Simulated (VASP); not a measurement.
A run of VASP 6.6.1:

The input INCAR:

```
SYSTEM = Be3ZnSe4
  PREC = Accurate
  ENCUT = 600
  EDIFF = 1E-7
  ISMEAR = 0
  SIGMA = 0.15
  LREAL = .False.
  LASPH = .True.
  NELM = 120
  ALGO = Normal
  ISIF = 3
  LWAVE = .False.
  LCHARG = .False.
  GGA = PE
  IBRION = 2
  NSW = 36
  EDIFFG = -0.08
  GGA_COMPAT = .False.
  NELMIN = 4
```

File KPOINTS:

```
Automatic mesh
0
Gamma
  2 2 2
  0 0 0
```

The input POSCAR:

```
Be3ZnSe4
1.0
    5.4702696500      0.0000000000      0.0000000000
    0.0000000000      5.4702696500      0.0000000000
    0.0000000000      0.0000000000      5.4702696500
Be Zn Se
3 1 4
Direct
    0.0000000000      0.5000000000      0.5000000000
    0.5000000000      0.0000000000      0.5000000000
    0.5000000000      0.5000000000      0.0000000000
    0.0000000000      0.0000000000      0.0000000000
    0.5000000000      0.0000000000      0.0000000000
    0.0000000000      0.5000000000      0.0000000000
    0.0000000000      0.0000000000      0.5000000000
    0.5000000000      0.5000000000      0.5000000000
```

Potentials or basis: VASP PAW PBE potentials, release 64 (Be, Zn, Se).

Command:

```sh
$ cat potpaw_PBE.64/Be/POTCAR potpaw_PBE.64/Zn/POTCAR potpaw_PBE.64/Se/POTCAR > POTCAR
$ mpirun -np 1 vasp_std > vasp.out
```

Hardware: 1 thread of Intel Xeon 8481C (shared host).

Question: How long does it take, and how much memory?

Answer: It took 62 s on 1 thread of Intel Xeon 8481C, with other jobs on the host, peak memory 0.34 GiB. Counts: scf iterations 29, k points 4, ion steps 2.
